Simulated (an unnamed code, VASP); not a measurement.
# Two plane-wave programs on PtPb

The input INCAR:

```
SYSTEM = PtPb
ALGO = Normal
EDIFF = 1E-8
ENCUT = 520
GGA = CA
ISIF = 2
ISMEAR = -1
LASPH = .True.
LCHARG = .False.
LEFG = .True.
LREAL = .False.
LWAVE = .False.
NBANDS = 32
NELM = 80
PREC = Accurate
SIGMA = 0.05
```

KPOINTS

```
k-points
0
Gamma
  10 10 7
  0 0 0
```

The input POSCAR:

```
PtPb
1.0
    4.1925613952      0.0000000000      0.0000000000
   -2.0962806976      3.6308646751      0.0000000000
    0.0000000000      0.0000000000      5.3822612310
Pt Pb
2 2
Direct
    0.3333333333      0.6666666667      0.2500000000
    0.6666666667      0.3333333333      0.7500000000
    0.0000000000      0.0000000000      0.0000000000
    0.0000000000      0.0000000000      0.5000000000
```

Input for the unnamed code:

```yaml
crystal:
  lattice:
    - [4.1925613952, 0.0, 0.0]
    - [-2.0962806976, 3.6308646751, 0.0]
    - [0.0, 0.0, 5.382261231]
  atoms:
    - { symbol: Pt, position: [0.3333333333, 0.6666666667, 0.25] }
    - { symbol: Pt, position: [0.6666666667, 0.3333333333, 0.75] }
    - { symbol: Pb, position: [0.0, 0.0, 0.0] }
    - { symbol: Pb, position: [0.0, 0.0, 0.5] }
kpoints:
  mp_grid: { grid: [10, 10, 7] }
scf:
  occupations: { method: fermi_dirac, width: 0.05 }
hamiltonian:
  xc: lda
  pseudopotentials: { kind: paw }
output:
  forces: true
  stress: true
  eigenvalues: true
  efg: { contact_densities: true }
```

Change from the starting cell: volume scaled by 0.96, PAW files.

Alike in both runs: task electric field gradients; functional LDA; k mesh 10 × 10 × 7; occupations fermi-dirac, width 0.05 eV; no spin polarisation.

```csv
,VASP,unnamed code
version,VASP 6.6.1,unnamed code
potentials or method,"VASP PAW LDA potentials, release 64 (Pt, Pb_d)","PAW with the unnamed code's default frozen-core files, scalar-relativistic"
plane-wave cutoff (eV),520,420
valence electrons in the cell,48,64
```

The unnamed code gave:

| Quantity | Value |
| --- | --- |
| pressure (GPa) | 12.6 |
| traceless stress, the component that is largest in VASP (GPa) | 19.44 |
| size of Vzz on the site where it differs most (V/Å²) | 85.1 |

What did VASP give for the same quantities?

Pressure (GPa): 13.0; traceless stress, the component that is largest in VASP (GPa): 19.36; size of Vzz on the site where it differs most (V/Å²): 10.3.

LDA's correlation is that of Perdew and Zunger in VASP and of Perdew and Wang (1992) in the unnamed code. One of these differences is far larger than is usual between the two programs; its cause wasn't traced. VASP's potentials hold 48 valence electrons a cell and the unnamed code's 64, so a difference there can come from the potentials and not from the codes.

Spin-orbit coupling is off throughout.

Run times:

|  | unnamed code | VASP |
| --- | --- | --- |
| wall time | 12 s | not given |
| run on | 1 thread | 1 core |
| processor | Arm Neoverse V1 | Intel Xeon Platinum 8259CL (Skylake/Cascade Lake) |
| launch command | `dft run input.yaml --threads 1 --pin off --max-ram 4096MiB --backend cpu --events-out ev --progress --plain --runs-dir out` | `mpirun -np 1 vasp_std > vasp.out` |

Each run was timed once on a shared host, so it is rough. A run may also have computed things that aren't shown. The unnamed code was a development build.
